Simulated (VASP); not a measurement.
## Ge2Sb2Te: single point with PBE

The system is Ge2Sb2Te.

```
Ge Sb Te
1.0
     8.10104    0.00000    0.00000
     0.00000    8.10104    0.00000
     0.00000    0.00000    4.27477
Ge Sb Te
4 4 2
Direct
  0.36986 0.13014 0.00000
  0.13014 0.63014 0.00000
  0.86986 0.36986 0.00000
  0.63014 0.86986 0.00000
  0.67300 0.17300 0.50000
  0.32700 0.82700 0.50000
  0.82700 0.67300 0.50000
  0.17300 0.32700 0.50000
  0.50000 0.50000 0.00000
  0.00000 0.00000 0.00000
```

The cell was generated, and may not be a known phase.

```json
{"Program": "VASP 6.6.1", "Task": "single point", "Functional": "PBE", "Potentials or basis": "VASP PAW PBE potentials, release 64 (Ge_d, Sb, Te)", "Cutoff": "520 eV", "k mesh": "2 × 2 × 4", "Occupations": "gaussian, width 0.1 eV", "Spin": "no spin polarisation", "Dipole correction": "no", "Further INCAR settings": "ALGO = Normal; EDIFF = 1e-07; NBANDS = 55"}
```

```yaml
Pressure: -4.4 GPa
Largest_force: 0.314 eV/Å
Band_gap_on_the_k_mesh: zero (bands 44 and 45 overlap by 0.81 eV)
```

Forces on the atoms (eV/Å):
```
Ge   0.222 -0.222  0.000
Ge  -0.222 -0.222  0.000
Ge   0.222  0.222  0.000
Ge  -0.222  0.222  0.000
Sb  -0.174 -0.174  0.000
Sb   0.174  0.174  0.000
Sb   0.174 -0.174  0.000
Sb  -0.174  0.174  0.000
Te   0.000  0.000  0.000
Te   0.000  0.000  0.000
```

Stress tensor (GPa, compression positive):
```
-3.76  0.00  0.00
 0.00 -3.76  0.00
 0.00  0.00 -5.77
```

Levels at points of the mesh, in eV from the Fermi level:
```csv
k point,band 42,band 43,band 44,band 45,band 46,band 47
"(0.00, 0.00, 0.00)",-0.41,-0.31,-0.29,-0.29,0.33,0.47
"(0.50, 0.00, 0.00)",-0.27,-0.01,-0.01,0.12,0.12,1.04
"(0.50, 0.50, 0.00)",-0.35,-0.01,-0.01,0.84,0.84,1.62
"(0.00, 0.00, 0.50)",-0.25,0.52,0.52,0.67,0.68,0.75
"(0.50, 0.00, 0.50)",-1.16,-0.33,-0.33,-0.07,-0.07,0.75
"(0.50, 0.50, 0.50)",-1.43,-0.96,-0.96,-0.09,-0.09,1.01
```

It took 5.9 min on 1 thread of Intel Xeon 8259CL (shared host), peak memory 0.4 GiB.

Caveat: the k points lie up to 0.39 Å⁻¹ apart, too coarse for converged energies and pressures of a metal; spin-orbit coupling is left out, which moves the levels of the heavy elements.
